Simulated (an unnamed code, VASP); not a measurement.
**Sb5Se: VASP beside the unnamed code**

```
CELL_PARAMETERS angstrom
3.49519 0.00000 0.00000
0.00000 3.49519 0.00000
0.00000 0.00000 12.98101
ATOMIC_POSITIONS crystal
Sb 0.50000 0.50000 0.32380
Sb 0.50000 0.50000 0.67620
Sb 0.00000 0.00000 0.14530
Sb 0.00000 0.00000 0.85470
Sb 0.00000 0.00000 0.50000
Se 0.50000 0.50000 0.00000
```

Change from the starting cell: species swapped into the Hf5Pb type (P4/mmm, No. 123).

Alike in both runs: task relaxation of cell and atoms; functional PBE; k mesh 6 × 6 × 2; occupations gaussian, width 0.1 eV; no spin polarisation.

```csv
,VASP,unnamed code
version,VASP 6.6.1,unnamed code
potentials or method,"VASP PAW PBE potentials, release 64 (Sb, Se)","scalar-relativistic, plane waves, PAW"
plane-wave cutoff (eV),600,420
valence electrons in the cell,31,91
```

VASP gave:

```
gap on the k mesh at the Fermi level, each at its own relaxed structure (eV)  : none
relaxed volume (Å³/atom)                                                      : 26.33
relaxed length of the cell vector where the two differ most in proportion (Å) : 11.123
```

Q: What did the unnamed code give for the same quantities?

A: gap on the k mesh at the Fermi level, each at its own relaxed structure (eV): none; relaxed volume (Å³/atom): 26.22; relaxed length of the cell vector where the two differ most in proportion (Å): 11.632.

A gap of «none» marks a metal or a gap that the smearing closes. VASP's potentials hold 31 valence electrons a cell and the unnamed code's 91, so a difference there can come from the potentials and not from the codes.

Neither program's run includes spin-orbit coupling. Noted on VASP's run: too few bands were computed for a metal, which touches its energy and stress.

How long it took:

- unnamed code: 44 s of wall time on 1 thread of an Intel Xeon Platinum 8488C (Sapphire Rapids), started by `dft run input.yaml --threads 1 --pin off --max-ram 2560MiB --backend cpu --events-out ev --progress --plain --runs-dir out`.

Each run was timed once on a host shared with other jobs, which can slow it. The unnamed code's time covers its whole relaxation, of 6 steps. The unnamed code was a development build. These times show the scale of the cost.
